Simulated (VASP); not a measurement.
## Al: elastic constants with PBEsol

Crystal: Al.

```xyz
2
Lattice="2.8125 0.0000 0.0000 -1.4062 2.4357 0.0000 0.0000 0.0000 4.8669" Properties=species:S:1:pos:R:3 pbc="T T T"
Al    0.0000    1.6238    1.2167
Al    1.4062    0.8119    3.6501
```

| Property | Result |
| --- | --- |
| Program | VASP 6.6.1 |
| Task | elastic constants |
| Functional | PBEsol |
| Potentials or basis | VASP PAW PBE potentials, release 64 (Al) |
| Cutoff | 600 eV |
| k mesh | 10 × 10 × 6 |
| Occupations | fermi-dirac, width 0.05 eV |
| Spin | no spin polarisation |
| Dipole correction | no |
| Ions in elastic constants | relaxed |
| Further INCAR settings | ALGO = Normal; EDIFF = 1e-08; IBRION = 6; POTIM = 0.015; NSW = 1; ISIF = 3 |

| Property | Result |
| --- | --- |
| Voigt bulk modulus | 70 GPa |
| Highest phonon frequency at Γ | 260 cm⁻¹ |

Phonon frequencies in cm⁻¹ (negative: imaginary):
```csv
q point,frequencies
"(0.000, 0.000, 0.000)",0 0 0 124 124 260
```

Elastic tensor in Voigt notation (GPa, in the Cartesian axes of the cell as first typed):
```
 76  61  92   0   0   0
 61  76  92   0   0   0
 92  92  -7   0   0   0
  0   0   0 -63   0   0
  0   0   0   0 -63   0
  0   0   0   0   0   7
```

Clamped-ion elastic tensor (GPa):
```
 76  61  92   0   0   0
 61  76  92   0   0   0
 92  92  -7   0   0   0
  0   0   0 -63   0   0
  0   0   0   0 -63   0
  0   0   0   0   0   7
```

Wall time 6.2 min on 1 thread of Intel(R) Xeon(R) Platinum 8259CL CPU @ 2.50GHz (Skylake/Cascade Lake), with other jobs on the host, peak memory 0.24 GiB.

Pressure term: the pressures along x, y and z are 0.27, 0.27 and −4.1 GPa, from the first "in kB" line of OUTCAR. With IBRION = 6, VASP's tables follow a convention in which the nine constants of the upper-left block (C11, C12, …, C33) lack the cell's pressure, while stability, moduli and sound speeds follow from the slopes of stress against strain, which include it. So each of those nine had the mean of the pressures along its two axes added, and the others, such as C44, are unchanged. For a stress that isn't hydrostatic this is approximate, and the constants may still be off by about 4.3 GPa. That makes C11 76 GPa in place of 75, and the Voigt bulk modulus 70 GPa in place of 72.

Caveat: the cell is under stress, which shifts elastic constants; the elastic tensor has a negative eigenvalue, so either the cell is unstable as it stands or the mesh is too thin; the PAW data sets were made with another functional, which shifts forces and pressure a little.
